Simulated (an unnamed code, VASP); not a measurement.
# One calculation of Si8O17, two programs

```xyz
25
Lattice="-4.9501 -4.9501 0.0000 4.9501 -4.9501 0.0000 0.0000 0.0000 6.8760" Properties=species:S:1:pos:R:3 pbc="T T T"
Si    1.4929   -3.5021    0.0149
Si    0.9954   -0.9513    1.6103
Si   -1.5581   -6.4529    3.4655
Si    3.9574   -3.9669    5.1425
Si   -3.5215   -3.3659   -0.0192
Si    1.0307   -5.8866    1.7799
Si   -1.4149   -1.5241    3.4387
Si   -1.0019   -4.0142    5.2073
O     1.1995   -4.3443    1.3559
O    -3.0209   -6.1922    2.8867
O    -1.2947   -5.5212    4.7380
O     3.0156   -3.7368    6.4305
O    -1.4425   -7.9913    3.9056
O    -0.4735   -6.1274    2.3142
O     1.2300   -1.9471    0.3538
O     0.5281   -3.9256    5.6805
O    -3.9797   -4.3513    1.1634
O     1.9993   -6.2433    3.0046
O     3.8881   -5.5020    4.6755
O    -1.9710   -3.5862    6.4337
O    -1.2522   -3.0422    3.9513
O    -0.5017   -1.2613    2.1510
O     1.3064   -6.7994    0.4891
O     0.5246   -8.5506    5.5474
O    -1.6505   -5.6377    0.5419
```

Alike in both runs: functional LDA; k mesh 1 × 1 × 1; occupations fermi-dirac, width 0.02 eV; collinear spin.

The unnamed code relaxed the structure, and its values are those at the end. VASP's run is a single point on that final structure, the one shown.

|  | VASP | unnamed code |
| --- | --- | --- |
| version | VASP 6.6.1 | unnamed code |
| potentials or method | VASP PAW LDA potentials, release 64 (Si, O), cutoff 520 eV | scalar-relativistic, plane waves, PAW |
| valence electrons in the cell | 134 | 134 |

The unnamed code gave:

| Item | Value |
| --- | --- |
| rms of the force components (eV/Å) | 0.033 |
| net moment per atom (μB) | 0.08 |
| size of the moment on the site where the two differ most (μB) | 1.52 |

Problem. Estimate VASP's values.

Solution. rms of the force components (eV/Å): 0.034; net moment per atom (μB): 0.08; size of the moment on the site where the two differ most (μB): 1.35.

LDA's correlation is that of Perdew and Zunger in VASP and of Perdew and Wang (1992) in the unnamed code. Site moments also hang on the region over which each program counts them.

Run times:

- unnamed code: 27 s of wall time on 1 thread of an Arm Neoverse V1, started by `dft run input.yaml --threads 1 --pin off --max-ram 3072MiB --backend cpu --events-out ev --progress --plain --runs-dir out`.

Each time is that of a single run on a host shared with other jobs, which can slow it. The unnamed code's time covers its whole relaxation, of 6 steps. The unnamed code was a development build. These times show the scale of the cost.
